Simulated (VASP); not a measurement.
Crystal: MgF2.

```
Mg F
1.0
     5.42212   -1.93076    0.38801
     5.42212    1.93076    0.38801
    -4.01513    0.00000    4.90241
Mg F
2 4
Direct
  0.88873 0.88873 0.13988
  0.11127 0.11127 0.86012
  0.66274 0.66274 0.91026
  0.00000 0.00000 0.50000
  0.33726 0.33726 0.08974
  0.00000 0.00000 0.00000
```

Base run:

* Program: VASP 6.6.1
* Functional: PBEsol
* Potentials or basis: VASP PAW PBE potentials, release 64 (Mg, F_h)
* Cutoff: 900 eV
* k mesh: 6 × 6 × 4
* Occupations: gaussian, width 0.02 eV
* Spin: no spin polarisation

Its results: band gap on the k mesh 6.55 eV (least direct gap 6.62 eV); pressure -0.4 GPa; largest force 0.006 eV/Å.

Task: The run is repeated on the same cell with these changes: potentials or basis from VASP PAW PBE potentials, release 64 (Mg, F_h) to VASP PAW PBE potentials, release 64 (Mg, F); cutoff from 900 eV to 520 eV; k mesh from 6 × 6 × 4 to 10 × 10 × 8. What comes out?

Result: Band gap on the k mesh 6.54 eV (least direct gap 6.62 eV); pressure 0.1 GPa; largest force 0.005 eV/Å.

Caveats: the PAW data sets were made with another functional, which shifts forces and pressure a little; the cutoff is under 1.25 times the usual one of these potentials, so pressure, stress and relaxed cells hold a basis-set (Pulay) error (at least some runs).

A k mesh can miss the band edges.

Time and hardware: of two timed runs behind this (PBEsol single point; inputs of 6 atoms), the shorter took 5.2 min of wall time and the longer 10 min, on one MPI rank of Intel Xeon Platinum 8259CL (Skylake/Cascade Lake). Launch command: `mpirun -np 1 vasp_std > vasp.out`. The hosts were shared with other jobs, which can slow a run.
